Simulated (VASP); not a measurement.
# Ir4Pt (F-43m) in VASP: a series of runs

The runs below take Ir4Pt through single point, with PBE.

Everything below comes from runs of VASP 6.6.1. Logs are shortened: lines on timing, memory, paths and dates and some standing lists are left out, and cuts for length are marked.

### Step 1. The cell of the first run

It takes space group F-43m (No. 216, cubic). The conventional cell has a = 7.232 Å, b = 7.232 Å, c = 7.232 Å, α = 90.00°, β = 90.00°, γ = 90.00°. Ir (site symmetry 3m) has 6 Ir at 2.55 to 2.56 Å and 3 Pt at 3.00 Å within 3.4 Å. Within 3.9 Å of Pt (site symmetry -43m) lie 12 Ir at 3.00 Å.

The cell was generated, and may not be a known phase.

### Step 2. Single point, PBE

File INCAR:

```
ALGO = Normal
EDIFF = 1E-6
ENCUT = 500
GGA = PE
GGA_COMPAT = F
ISIF = 2
ISMEAR = 0
LASPH = T
LCHARG = T
LELF = T
LREAL = F
LVHAR = T
LWAVE = F
NBANDS = 31
NELM = 120
PREC = Accurate
SIGMA = 0.2
```

File KPOINTS:

```
k-points
0
Gamma
  4 4 4
```

File POSCAR:

```
Ir4Pt
1.0
    0.0000000000      3.6159587528      3.6159587528
    3.6159587528      0.0000000000      3.6159587528
    3.6159587528      3.6159587528      0.0000000000
Ir Pt
4 1
Direct
    0.1252595695      0.1252595695      0.1252595695
    0.1252595695      0.1252595695      0.6242212914
    0.1252595695      0.6242212914      0.1252595695
    0.6242212914      0.1252595695      0.1252595695
    0.7500000000      0.7500000000      0.7500000000
```

Potentials or basis: VASP PAW PBE potentials, release 64 (Ir, Pt).

Command:

```sh
cat potpaw_PBE.64/Ir/POTCAR potpaw_PBE.64/Pt/POTCAR > POTCAR
mpirun -np 1 vasp_std > vasp.out
```

OUTCAR:

```text
EDIFF = 1E-6
   ENCUT = 500
   GGA = PE
   ISIF = 2
   ISMEAR = 0
   LASPH = T
   LREAL = F
   NELM = 120
   PREC = Accurate

 ion  position               nearest neighbor table
   1  0.125  0.125  0.125-   2 2.55   3 2.55   4 2.55   2 2.56   3 2.56   4 2.56   5 3.00   5 3.00
                             5 3.00
   2  0.125  0.125  0.624-   1 2.55   3 2.55   4 2.55   1 2.56   3 2.56   4 2.56   5 3.00   5 3.00
                             5 3.00
   3  0.125  0.624  0.125-   1 2.55   2 2.55   4 2.55   2 2.56   1 2.56   4 2.56   5 3.00   5 3.00
                             5 3.00
   4  0.624  0.125  0.125-   1 2.55   2 2.55   3 2.55   1 2.56   2 2.56   3 2.56   5 3.00   5 3.00
                             5 3.00
   5  0.750  0.750  0.750-   2 3.00   3 3.00   4 3.00   1 3.00   1 3.00   1 3.00   3 3.00   2 3.00
                             4 3.00   4 3.00   2 3.00   3 3.00

  LATTYP: Found a face centered cubic cell.
 ALAT       =     7.2319175056

  Lattice vectors:

 A1 = (   0.0000000000,   3.6159587528,   3.6159587528)
 A2 = (   3.6159587528,   0.0000000000,   3.6159587528)
 A3 = (   3.6159587528,   3.6159587528,   0.0000000000)

Analysis of symmetry for initial positions (statically):
=====================================================================
 Subroutine PRICEL returns:
 Original cell was already a primitive cell.

 Routine SETGRP: Setting up the symmetry group for a
 face centered cubic supercell.

 Subroutine GETGRP returns: Found 24 space group operations
 (whereof 24 operations were pure point group operations)
 out of a pool of 48 trial point group operations.

The static configuration has the point symmetry T_d .

Analysis of symmetry for dynamics (positions and initial velocities):
=====================================================================
 Subroutine PRICEL returns:
 Original cell was already a primitive cell.

 Routine SETGRP: Setting up the symmetry group for a
 face centered cubic supercell.

 Subroutine GETGRP returns: Found 24 space group operations
 (whereof 24 operations were pure point group operations)
 out of a pool of 48 trial point group operations.

The dynamic configuration has the point symmetry T_d .

 Subroutine INISYM returns: Found 24 space group operations
 (whereof 24 operations are pure point group operations),
 and found     1 'primitive' translations

----------------------------------------------------------------------------------------

                                     Primitive cell

  volume of cell :      94.5585

  direct lattice vectors                    reciprocal lattice vectors
     0.000000000  3.615958753  3.615958753    -0.138275914  0.138275914  0.138275914
     3.615958753  0.000000000  3.615958753     0.138275914 -0.138275914  0.138275914
     3.615958753  3.615958753  0.000000000     0.138275914  0.138275914 -0.138275914

  length of vectors
     5.113737909  5.113737909  5.113737909     0.239500908  0.239500908  0.239500908

  position of ions in fractional coordinates (direct lattice)
     0.125259570  0.125259570  0.125259570
     0.125259570  0.125259570  0.624221291
     0.125259570  0.624221291  0.125259570
     0.624221291  0.125259570  0.125259570
     0.750000000  0.750000000  0.750000000

  ion indices of the primitive-cell ions
   primitive index   ion index
                 1           1
                 2           2
                 3           3
                 4           4
                 5           5

----------------------------------------------------------------------------------------

 KPOINTS: k-points

Automatic generation of k-mesh.
 Grid dimensions read from file:
 generate k-points for:    4    4    4

 Generating k-lattice:

  Cartesian coordinates                     Fractional coordinates (reciprocal lattice)
    -0.034568978  0.034568978  0.034568978     0.250000000  0.000000000  0.000000000
     0.034568978 -0.034568978  0.034568978     0.000000000  0.250000000  0.000000000
     0.034568978  0.034568978 -0.034568978     0.000000000  0.000000000  0.250000000

  Length of vectors
     0.059875227  0.059875227  0.059875227

  Shift w.r.t. Gamma in fractional coordinates (k-lattice)
     0.000000000  0.000000000  0.000000000

 Subroutine IBZKPT returns following result:
 ===========================================

 Found      8 irreducible k-points:

 Following reciprocal coordinates:
            Coordinates               Weight
  0.000000  0.000000  0.000000      1.000000
  0.250000  0.000000  0.000000      8.000000
  0.500000  0.000000  0.000000      4.000000
  0.250000  0.250000  0.000000      6.000000
  0.500000  0.250000  0.000000     24.000000
 -0.250000  0.250000  0.000000     12.000000
  0.500000  0.500000  0.000000      3.000000
 -0.250000  0.500000  0.250000      6.000000
   k-points           NKPTS =      8   k-points in BZ     NKDIM =      8   number of bands    NBANDS=     31
   number of dos      NEDOS =    301   number of ions     NIONS =      5
   total plane-waves  NPLWV =  64000
   dimension x,y,z NGX =    40 NGY =   40 NGZ =   40
   dimension x,y,z NGXF=    80 NGYF=   80 NGZF=   80
   ions per type =               4   1
   NGX,Y,Z   is equivalent  to a cutoff of  13.00, 13.00, 13.00 a.u.
   NGXF,Y,Z  is equivalent  to a cutoff of  26.01, 26.01, 26.01 a.u.
 SYSTEM =  unknown system
   PREC   = accura    normal or accurate (medium, high low for compatibility)
   ISTART =      0    job   : 0-new  1-cont  2-samecut
   ICHARG =      2    charge: 1-file 2-atom 10-const
   ISPIN  =      1    spin polarized calculation?
   LNONCOLLINEAR =      F non collinear calculations
   LSORBIT =      F    spin-orbit coupling
   LASPH  =      T    aspherical Exc in radial PAW
   ENCUT  =  500.0 eV  36.75 Ry    6.06 a.u.   9.32  9.32  9.32*2*pi/ulx,y,z
   NELM   =    120;   NELMIN=  2; NELMDL= -5     # of ELM steps
   EDIFF  = 0.1E-05   stopping-criterion for ELM
   LREAL  =      F    real-space projection
   EDIFFG = 0.1E-04   stopping-criterion for IOM
   NSW    =      0    number of steps for IOM
   IBRION =     -1    ionic relax: 0-MD 1-quasi-New 2-CG
   NFREE  =      0    steps in history (QN), initial steepest desc. (CG)
   ISIF   =      2    stress and relaxation
   ISYM   =      2    0-nonsym 1-usesym 2-fastsym
   POTIM  = 0.5000    time-step for ionic-motion
   TEBEG  =    0.0;   TEEND  =   0.0 temperature during run
   PSTRESS=    0.0 pullay stress
   NELECT =      46.0000    total number of electrons
   NUPDOWN=      -1.0000    fix difference up-down
   EMIN   =  10.00;   EMAX   =-10.00  energy-range for DOS
   EFERMI =   0.00;   METHOD = LEGACY
   ISMEAR =     0;   SIGMA  =   0.20  broadening in eV -4-tet -1-fermi 0-gaus
   EFERMI_NEDOS =   21; number of points for ismear=-14 and -15
   IALGO  =     38    algorithm
   IMIX   =      4    mixing-type and parameters
     AMIX     =   0.40;   BMIX     =  1.00
     AMIX_MAG =   1.60;   BMIX_MAG =  1.00
  volume/ion in A,a.u.               =      18.91       127.62
  Fermi-wavevector in a.u.,A,eV,Ry     =   1.287540  2.433097 22.555175  1.657759
  Thomas-Fermi vector in A             =   2.419548
   LORBIT       =      0    0 simple, 1 ext, 2 COOP (PROOUT), +10 PAW based schemes
   GGA     = PE    functional components
   LHFCALC =     F    Hartree Fock is set to
   AEXX    =    0.0000 exact exchange contribution
   IVDW    =     0    specifies the selected vdW correction
   LEPSILON=     F    determine dielectric tensor
   LRPA    =     F    only Hartree local field effects (RPA)
 non-spin polarized calculation
 Gauss-broadening in eV      SIGMA  =   0.20
  energy-cutoff  :      500.00
  volume of cell :       94.56
 maximum number of plane-waves:      2421
 NGX is ok and might be reduce to    40

 number of electron      46.0000002 magnetization

 Free energy of the ion-electron system (eV)
  ---------------------------------------------------
  ext. energy  EPLUGINS =         0.00000000
  ---------------------------------------------------
  free energy    TOTEN  =       -36.73573523 eV

  energy without entropy =      -36.54305961  energy(sigma->0) =      -36.63939742

 E-fermi :   6.3818     XC(G=0): -11.8789

 val. band max:        6.3719834080   @ k =  -0.2500   0.5000   0.2500
 cond. band min:       6.4681159160   @ k =   0.2500   0.0000   0.0000
 fundamental gap:      0.0961325080
 Fermi energy:         6.3817721892

 k-point     1 :       0.0000    0.0000    0.0000
  band No.  band energies     occupation
      1      -3.5037      2.00000
      2      -0.5878      2.00000
      3      -0.0929      2.00000
      4      -0.0929      2.00000
      5      -0.0929      2.00000
      6       1.4624      2.00000
[... 23 lines left out ...]
     30       9.6755      0.00000
     31      11.4926      0.00000

 k-point     2 :       0.2500    0.0000    0.0000
  band No.  band energies     occupation
      1      -2.8776      2.00000
      2      -0.1176      2.00000
      3       0.1557      2.00000
      4       0.3054      2.00000
      5       0.3054      2.00000
      6       1.7323      2.00000
[... 23 lines left out ...]
     30      10.5553      0.00000
     31      12.3120      0.00000

 k-point     3 :       0.5000    0.0000    0.0000
  band No.  band energies     occupation
      1      -2.0987      2.00000
      2       0.5090      2.00000
      3       0.7155      2.00000
      4       0.7155      2.00000
      5       1.0172      2.00000
      6       1.7352      2.00000
[... 23 lines left out ...]
     30      10.4707      0.00000
     31      12.7305      0.00000

 k-point     4 :       0.2500    0.2500    0.0000
  band No.  band energies     occupation
      1      -2.6070      2.00000
      2      -0.0456      2.00000
      3       0.1251      2.00000
      4       0.5558      2.00000
      5       0.5558      2.00000
      6       1.5981      2.00000
[... 23 lines left out ...]
     30      10.5161      0.00000
     31      11.6374      0.00000

 k-point     5 :       0.5000    0.2500    0.0000
  band No.  band energies     occupation
      1      -1.5563      2.00000
      2       0.2744      2.00000
      3       0.7748      2.00000
      4       1.1986      2.00000
      5       1.2206      2.00000
      6       1.6775      2.00000
[... 23 lines left out ...]
     30      10.7239      0.00000
     31      13.2773      0.00000

 k-point     6 :      -0.2500    0.2500    0.0000
  band No.  band energies     occupation
      1      -1.9902      2.00000
      2       0.3246      2.00000
      3       0.5809      2.00000
      4       0.8350      2.00000
      5       0.9709      2.00000
      6       1.6429      2.00000
[... 23 lines left out ...]
     30      11.0986      0.00000
     31      12.9205      0.00000

 k-point     7 :       0.5000    0.5000    0.0000
  band No.  band energies     occupation
      1      -0.5942      2.00000
      2      -0.5939      2.00000
      3       1.2174      2.00000
      4       1.6097      2.00000
      5       1.6512      2.00000
      6       1.6512      2.00000
[... 23 lines left out ...]
     30      10.6746      0.00000
     31      10.8157      0.00000

 k-point     8 :      -0.2500    0.5000    0.2500
  band No.  band energies     occupation
      1      -0.4318      2.00000
      2      -0.3586      2.00000
      3       0.9169      2.00000
      4       1.3347      2.00000
      5       1.6308      2.00000
      6       1.7500      2.00000
[... 23 lines left out ...]
     30      12.6112      0.00000
     31      12.8836      0.00000

------------------------ aborting loop because EDIFF is reached ----------------------------------------

  FORCE on cell =-STRESS in cart. coord.  units (eV):
  Direction    XX          YY          ZZ          XY          YZ          ZX
  --------------------------------------------------------------------------------------
  -------------------------------------------------------------------------------------
  Total        0.2104879      0.2104879      0.2104879      0.0000000      0.0000000     -0.0000000
  in kB        3.5664604      3.5664604      3.5664604      0.0000000      0.0000000     -0.0000000
  external PRESSURE =       3.5664604 kB  Pullay stress =       0.0000000 kB

 VOLUME and BASIS-vectors are now :
 -----------------------------------------------------------------------------
  energy-cutoff  :      500.00
  volume of cell :       94.56
      direct lattice vectors                 reciprocal lattice vectors
     0.000000000  3.615958753  3.615958753    -0.138275914  0.138275914  0.138275914
     3.615958753  0.000000000  3.615958753     0.138275914 -0.138275914  0.138275914
     3.615958753  3.615958753  0.000000000     0.138275914  0.138275914 -0.138275914

 POSITION                                       TOTAL-FORCE (eV/Angst)
 -----------------------------------------------------------------------------------
      0.90587      0.90587      0.90587        -0.045065     -0.045065     -0.045065
      2.71009      2.71009      0.90587         0.045065      0.045065     -0.045065
      2.71009      0.90587      2.71009         0.045065     -0.045065      0.045065
      0.90587      2.71009      2.71009        -0.045065      0.045065      0.045065
      5.42394      5.42394      5.42394        -0.000000      0.000000     -0.000000
 -----------------------------------------------------------------------------------
    total drift:                                0.000000      0.000000      0.000000

  FREE ENERGIE OF THE ION-ELECTRON SYSTEM (eV)
  ---------------------------------------------------
  free  energy   TOTEN  =       -36.7357352261 eV

  energy  without entropy=      -36.5430596150  energy(sigma->0) =      -36.63939742
```

Run time: 53 s. Hardware: 1 thread of Intel Xeon (Emerald Rapids), shared host; peak memory 0.24 GiB.

What came out:

| Property | Result |
| --- | --- |
| Free energy | -36.7357 eV |
| Pressure | 0.4 GPa |
| Largest force | 0.078 eV/Å |
| Band gap on the k mesh | zero (bands 23 and 24 overlap by 0.47 eV) |

Forces on the atoms (eV/Å):
```
Ir  -0.045 -0.045 -0.045
Ir   0.045  0.045 -0.045
Ir   0.045 -0.045  0.045
Ir  -0.045  0.045  0.045
Pt   0.000  0.000  0.000
```

Levels at points of the mesh, in eV from the Fermi level:
| k point | band 19 | band 20 | band 21 | band 22 | band 23 | band 24 | band 25 | band 26 | band 27 | band 28 |
| --- | --- | --- | --- | --- | --- | --- | --- | --- | --- | --- |
| (0.00, 0.00, 0.00) | -0.09 | -0.09 | -0.09 | 0.30 | 0.30 | 1.45 | 2.80 | 2.80 | 2.80 | 3.29 |
| (0.50, 0.00, 0.00) | -0.89 | -0.65 | -0.65 | -0.37 | -0.11 | -0.11 | 0.12 | 0.12 | 2.49 | 2.80 |
| (0.50, 0.50, 0.00) | -1.50 | -1.29 | -0.96 | -0.96 | -0.26 | -0.08 | -0.04 | -0.04 | 0.54 | 2.02 |

Caveat: the k points lie up to 0.38 Å⁻¹ apart; spin-orbit coupling is left out, which moves the levels of the heavy elements.

(Continued in part 2 of 2.)

The gap in the log of VASP goes by the Fermi energy; the results here count the filled bands.